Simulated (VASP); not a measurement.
# ScAl7N8 (Fmm2) in VASP: further runs

The runs below take ScAl7N8 through single point, with PBE.

All numbers are computed with VASP 6.6.1; they aren't measurements. Logs are shortened: lines on timing, memory, paths and dates and some standing lists are left out, and cuts for length are marked.

## (1) The cell of the first run

Symmetry: Fmm2, No. 42, orthorhombic system. The conventional cell has a = 6.742 Å, b = 8.430 Å, c = 11.709 Å, α = 90.00°, β = 90.00°, γ = 90.00°. Sc (site symmetry mm2) has 5 N at 2.05 to 2.18 Å within 2.7 Å. Al (site symmetry m) has 5 N at 1.88 to 2.11 Å within 2.5 Å. Within 2.5 Å of Al (site symmetry mm2) lie 5 N at 1.91 to 2.04 Å. Within 2.6 Å of Al (site symmetry 2) lie 5 N at 1.93 to 2.11 Å. Within 2.6 Å of Al (site symmetry m) lie 5 N at 1.93 to 2.14 Å. N (site symmetry m) has 4 Al at 1.97 to 2.04 Å and 1 Sc at 2.18 Å within 2.6 Å. N (site symmetry 2) has 5 Al at 1.93 to 2.11 Å within 2.6 Å. Within 2.5 Å of N (site symmetry m) lie 4 Al at 1.89 to 2.11 Å and 1 Sc at 2.05 Å.

## (2) Single point, PBE

INCAR reads:

```
ALGO = Normal
EDIFF = 1E-6
ENCUT = 600
GGA = PE
GGA_COMPAT = F
ISIF = 2
ISMEAR = 0
LASPH = T
LCHARG = T
LELF = T
LREAL = F
LVHAR = T
LWAVE = F
NBANDS = 50
NELM = 120
PREC = Accurate
SIGMA = 0.1
```

KPOINTS reads:

```
k-points
0
Gamma
  4 4 4
```

POSCAR reads:

```
ScAl7N8
1.0
    3.3711762661      0.0000000000      4.2148695188
    3.3711762661      0.0000000000     -4.2148695188
   -3.3711762661      5.8544741924      0.0000000000
Sc Al N
1 7 8
Direct
    0.1677238740      0.1677238740      0.3354477481
    0.1692043302      0.1692043302      0.8338370613
    0.6653881450      0.6653881450      0.3307762900
    0.6646327311      0.6646327311      0.8338370613
    0.0812322783      0.5812322783      0.1624645566
    0.5812322783      0.0812322783      0.1624645566
    0.0817461489      0.5886432900      0.6703894389
    0.5886432900      0.0817461489      0.6703894389
    0.4253835160      0.9093121882      0.3346957042
    0.9093121882      0.4253835160      0.3346957042
    0.4161306895      0.9161306895      0.8322613790
    0.9161306895      0.4161306895      0.8322613790
    0.3395095225      0.3395095225      0.1562499284
    0.3424400618      0.3424400618      0.6848801236
    0.8167404059      0.8167404059      0.1562499284
    0.8345498508      0.8345498508      0.6690997015
```

Potentials or basis: VASP PAW PBE potentials, release 64 (Sc_sv, Al, N).

On the command line:

```
cat potpaw_PBE.64/Sc_sv/POTCAR potpaw_PBE.64/Al/POTCAR potpaw_PBE.64/N/POTCAR > POTCAR
mpirun -np 1 vasp_std > vasp.out
```

OUTCAR:

```text
EDIFF = 1E-6
   ENCUT = 600
   GGA = PE
   ISIF = 2
   ISMEAR = 0
   LASPH = T
   LREAL = F
   NELM = 120
   PREC = Accurate

 ion  position               nearest neighbor table
   1  0.168  0.168  0.335-  14 2.05  15 2.05  13 2.05  10 2.18   9 2.18   5 2.88   6 2.88   6 2.88
                             5 2.88   8 2.90   7 2.90   2 3.36   4 3.36   3 3.37   3 3.37   4 3.39
   2  0.169  0.169  0.834-  14 1.88  13 1.89  16 1.96  12 2.11  11 2.11   7 2.85   8 2.85   6 2.85
                             5 2.85   8 2.88   7 2.88   4 3.34   3 3.35   1 3.36   1 3.39
   3  0.665  0.665  0.331-  13 1.91  15 1.91  16 1.98  10 2.04   9 2.04   6 2.87   5 2.87   6 2.87
                             5 2.87   8 2.88   7 2.88   4 3.35   2 3.35   1 3.37   1 3.37
   4  0.665  0.665  0.834-  14 1.88  15 1.89  16 1.96  12 2.11  11 2.11   8 2.85   7 2.85   6 2.85
                             5 2.85   8 2.88   7 2.88   2 3.34   3 3.35   1 3.36   1 3.39
   5  0.081  0.581  0.162-  12 1.93   9 1.97  10 1.97  13 2.11  15 2.11   4 2.85   2 2.85   3 2.87
                             3 2.87   1 2.88   1 2.88   8 3.34   7 3.34
   6  0.581  0.081  0.162-  11 1.93  10 1.97   9 1.97  13 2.11  15 2.11   4 2.85   2 2.85   3 2.87
                             3 2.87   1 2.88   1 2.88   8 3.34   7 3.34
   7  0.082  0.589  0.670-  11 1.93  12 1.93  10 1.97  16 2.08  14 2.14   4 2.85   2 2.85   4 2.88
                             2 2.88   3 2.88   1 2.90   6 3.34   5 3.34
   8  0.589  0.082  0.670-  11 1.93  12 1.93   9 1.97  16 2.08  14 2.14   4 2.85   2 2.85   4 2.88
                             2 2.88   3 2.88   1 2.90   6 3.34   5 3.34
   9  0.425  0.909  0.335-   5 1.97   6 1.97   8 1.97   3 2.04   1 2.18
  10  0.909  0.425  0.335-   6 1.97   5 1.97   7 1.97   3 2.04   1 2.18
  11  0.416  0.916  0.832-   6 1.93   7 1.93   8 1.93   4 2.11   2 2.11
  12  0.916  0.416  0.832-   5 1.93   7 1.93   8 1.93   4 2.11   2 2.11
  13  0.340  0.340  0.156-   2 1.89   3 1.91   1 2.05   5 2.11   6 2.11
  14  0.342  0.342  0.685-   2 1.88   4 1.88   1 2.05   7 2.14   8 2.14
  15  0.817  0.817  0.156-   4 1.89   3 1.91   1 2.05   5 2.11   6 2.11
  16  0.835  0.835  0.669-   2 1.96   4 1.96   3 1.98   7 2.08   8 2.08

  LATTYP: Found a face centered orthorhombic cell.
 ALAT       =     6.7423525322
 B/A-ratio  =     1.2502667277
 C/A-ratio  =     1.7366265452

  Lattice vectors:

 A1 = (   0.0000000000,   5.8544741924,  -4.2148695188)
 A2 = (   3.3711762661,   5.8544741924,   0.0000000000)
 A3 = (   3.3711762661,   0.0000000000,  -4.2148695188)

Analysis of symmetry for initial positions (statically):
=====================================================================
 Subroutine PRICEL returns:
 Original cell was already a primitive cell.

 Routine SETGRP: Setting up the symmetry group for a
 face centered orthorhombic supercell.

 Subroutine GETGRP returns: Found  4 space group operations
 (whereof  4 operations were pure point group operations)
[... 150 lines left out ...]
   EMIN   =  10.00;   EMAX   =-10.00  energy-range for DOS
   EFERMI =   0.00;   METHOD = LEGACY
   ISMEAR =     0;   SIGMA  =   0.10  broadening in eV -4-tet -1-fermi 0-gaus
   EFERMI_NEDOS =   21; number of points for ismear=-14 and -15
   IALGO  =     38    algorithm
   IMIX   =      4    mixing-type and parameters
     AMIX     =   0.40;   BMIX     =  1.00
     AMIX_MAG =   1.60;   BMIX_MAG =  1.00
  volume/ion in A,a.u.               =      10.40        70.17
  Fermi-wavevector in a.u.,A,eV,Ry     =   1.238296  2.340040 20.862863  1.533377
  Thomas-Fermi vector in A             =   2.372827
   LORBIT       =      0    0 simple, 1 ext, 2 COOP (PROOUT), +10 PAW based schemes
   GGA     = PE    functional components
   LHFCALC =     F    Hartree Fock is set to
   AEXX    =    0.0000 exact exchange contribution
   IVDW    =     0    specifies the selected vdW correction
   LEPSILON=     F    determine dielectric tensor
   LRPA    =     F    only Hartree local field effects (RPA)
 non-spin polarized calculation
 Gauss-broadening in eV      SIGMA  =   0.10
  energy-cutoff  :      600.00
  volume of cell :      166.37
 maximum number of plane-waves:      5608
 NGX is ok and might be reduce to    48

 number of electron      72.0000000 magnetization

 Free energy of the ion-electron system (eV)
  ---------------------------------------------------
  ext. energy  EPLUGINS =         0.00000000
  ---------------------------------------------------
  free energy    TOTEN  =      -120.15957112 eV

  energy without entropy =     -120.15957112  energy(sigma->0) =     -120.15957112

 E-fermi :   7.7331     XC(G=0): -11.1068

 val. band max:        7.3023135326   @ k =   0.0000   0.0000   0.0000
 cond. band min:      10.2296120499   @ k =   0.0000   0.0000   0.0000
 fundamental gap:      2.9272985174
 Fermi energy:         7.7331116153

 k-point     1 :       0.0000    0.0000    0.0000
  band No.  band energies     occupation
      1     -40.4643      2.00000
      2     -19.3111      2.00000
      3     -19.2993      2.00000
      4     -19.2892      2.00000
      5      -9.0120      2.00000
      6      -7.2872      2.00000
[... 907 lines left out ...]
     47      14.5241      0.00000
     48      14.7670      0.00000
 [bands above 48 left out]

------------------------ aborting loop because EDIFF is reached ----------------------------------------

  FORCE on cell =-STRESS in cart. coord.  units (eV):
  Direction    XX          YY          ZZ          XY          YZ          ZX
  --------------------------------------------------------------------------------------
  -------------------------------------------------------------------------------------
  Total       -0.1017749     -0.1483918      0.0188370      0.0000000      0.0000000      0.0000000
  in kB       -0.9800940     -1.4290153      0.1814006      0.0000000      0.0000000      0.0000000
  external PRESSURE =      -0.7425696 kB  Pullay stress =       0.0000000 kB

 VOLUME and BASIS-vectors are now :
 -----------------------------------------------------------------------------
  energy-cutoff  :      600.00
  volume of cell :      166.37
      direct lattice vectors                 reciprocal lattice vectors
     3.371176266  0.000000000  4.214869519     0.148316184  0.085404766  0.118627634
     3.371176266  0.000000000 -4.214869519     0.148316184  0.085404766 -0.118627634
    -3.371176266  5.854474192  0.000000000     0.000000000  0.170809533  0.000000000

 POSITION                                       TOTAL-FORCE (eV/Angst)
 -----------------------------------------------------------------------------------
     -0.00000      1.96387      0.00000         0.000000      0.005893     -0.000000
     -1.67018      4.88168      0.00000         0.000771      0.003124     -0.000000
      3.37118      1.93652      0.00000         0.000000     -0.000859     -0.000000
      1.67018      4.88168      0.00000        -0.000771      0.003124     -0.000000
      1.68559      0.95114     -2.10743         0.000000      0.000342     -0.000000
      1.68559      0.95114      2.10743         0.000000      0.000342     -0.000000
[... 8 lines left out ...]
      4.98001      0.91476      0.00000        -0.057870     -0.030407     -0.000000
      3.37118      3.91723      0.00000         0.000000     -0.004790     -0.000000
 -----------------------------------------------------------------------------------
    total drift:                               -0.000005      0.000008     -0.000000

  FREE ENERGIE OF THE ION-ELECTRON SYSTEM (eV)
  ---------------------------------------------------
  free  energy   TOTEN  =      -120.1595711165 eV

  energy  without entropy=     -120.1595711165  energy(sigma->0) =     -120.15957112
```

stdout:

```text
POSCAR found type information on POSCAR ScAlN
 POSCAR found :  3 types and      16 ions
 scaLAPACK will be used
 LDA part: xc-table for (Slater+PW92), standard interpolation
 POSCAR, INCAR and KPOINTS ok, starting setup
 FFT: planning ... GRIDC
 FFT: planning ... GRID_SOFT
 FFT: planning ... GRID
 WAVECAR not read
 entering main loop
```

Wall time 7.4 min (1 thread of Oxide Virtual Turin-like, shared host); peak memory 0.39 GiB.

What came out:

```
Free energy            : -120.1596 eV
Pressure               : -0.1 GPa
Largest force          : 0.065 eV/Å
Band gap on the k mesh : 2.93 eV
```

Forces on the atoms (eV/Å):
```
Sc   0.000  0.006  0.000
Al   0.001  0.003  0.000
Al   0.000 -0.001  0.000
Al  -0.001  0.003  0.000
Al   0.000  0.000  0.000
Al   0.000  0.000  0.000
Al   0.000 -0.001 -0.004
Al   0.000 -0.001  0.004
N    0.000  0.000  0.048
N    0.000  0.000 -0.048
N    0.000  0.002  0.000
N    0.000  0.002  0.000
N    0.058 -0.030  0.000
N    0.000  0.051  0.000
N   -0.058 -0.030  0.000
N    0.000 -0.005  0.000
```

A k mesh can miss the band edges.

## (3) Single point, PBE

INCAR reads:

```
PREC     = Accurate       # precision mode
ENCUT    = 600            # plane-wave cutoff, eV
EDIFF    = 1E-6           # SCF threshold, eV
ISMEAR   = 0              # smearing method
SIGMA    = 0.02           # smearing width, eV
LREAL    = F              # projectors in reciprocal space
LASPH    = T              # aspherical terms in the spheres
NELM     = 120            # most SCF steps
ALGO     = Normal         # electronic algorithm
ISIF     = 2              # what is computed and relaxed
LWAVE    = F              # write WAVECAR
LCHARG   = T              # write CHGCAR
GGA      = PE             # functional
LELF     = T              # ELF
LVHAR    = T            
NBANDS   = 50             # bands
GGA_COMPAT= F
```

KPOINTS reads:

```
regular mesh
0
Gamma
  6 6 6
```

POSCAR reads:

```
ScAl7N8
1.0
    3.3716095307      0.0000000000      4.2149199234
    3.3716095307      0.0000000000     -4.2149199234
   -3.3716095307      5.8540103963      0.0000000000
Sc Al N
1 7 8
Direct
    0.1677110421      0.1677110421      0.3354220843
    0.1692348952      0.1692348952      0.8338450304
    0.6653910108      0.6653910108      0.3307820216
    0.6646101352      0.6646101352      0.8338450304
    0.0812533326      0.5812533326      0.1625066651
    0.5812533326      0.0812533326      0.1625066651
    0.0816998083      0.5886773201      0.6703771285
    0.5886773201      0.0816998083      0.6703771285
    0.4253858969      0.9092861106      0.3346720076
    0.9092861106      0.4253858969      0.3346720076
    0.4161389901      0.9161389901      0.8322779801
    0.9161389901      0.4161389901      0.8322779801
    0.3395765065      0.3395765065      0.1562855856
    0.3423881987      0.3423881987      0.6847763974
    0.8167090792      0.8167090792      0.1562855856
    0.8345453510      0.8345453510      0.6690907021
```

Potentials or basis: VASP PAW PBE potentials, release 64 (Sc_sv, Al, N).

On the command line:

```
cat potpaw_PBE.64/Sc_sv/POTCAR potpaw_PBE.64/Al/POTCAR potpaw_PBE.64/N/POTCAR > POTCAR
mpirun -np 1 vasp_std > vasp.out
```

It took 15 min on 1 thread of Oxide Virtual Turin-like, shared host; peak memory 0.54 GiB.

It converged, with:

```yaml
Free_energy: -120.1602 eV
Pressure: -0.1 GPa
Largest_force: 0.063 eV/Å
Band_gap_on_the_k_mesh: 2.93 eV
```

Forces on the atoms (eV/Å):
```
Sc   0.000  0.000  0.000
Al   0.002  0.001  0.000
Al   0.000 -0.002  0.000
Al  -0.002  0.001  0.000
Al   0.000 -0.001  0.000
Al   0.000 -0.001  0.000
Al   0.000  0.000 -0.001
Al   0.000  0.000  0.001
N    0.000  0.001  0.045
N    0.000  0.001 -0.045
N    0.000 -0.001  0.000
N    0.000 -0.001  0.000
N    0.052 -0.031  0.000
N    0.000  0.063  0.000
N   -0.052 -0.031  0.000
N    0.000  0.000  0.000
```

Stress tensor (GPa, compression positive):
```
-0.13  0.00  0.00
 0.00 -0.13  0.00
 0.00  0.00  0.01
```

Levels at points of the mesh, in eV from the valence-band top:
| k point | band 33 | band 34 | band 35 | band 36 | band 37 | band 38 | band 39 | band 40 |
| --- | --- | --- | --- | --- | --- | --- | --- | --- |
| (0.00, 0.00, 0.00) | -1.57 | -1.53 | -1.11 | 0.00 | 2.93 | 3.46 | 3.73 | 4.02 |
| (0.50, 0.00, 0.00) | -1.53 | -1.11 | -0.99 | -0.88 | 3.56 | 3.85 | 4.07 | 4.38 |
| (0.50, 0.50, 0.00) | -1.82 | -1.61 | -1.38 | -1.12 | 3.38 | 3.73 | 3.75 | 4.09 |
| (0.00, 0.00, 0.50) | -1.03 | -1.02 | -0.98 | -0.89 | 3.86 | 4.00 | 4.29 | 4.36 |
| (0.50, 0.50, 0.50) | -1.88 | -1.79 | -1.55 | -1.44 | 3.41 | 3.67 | 3.69 | 4.28 |

A k mesh can miss the band edges.
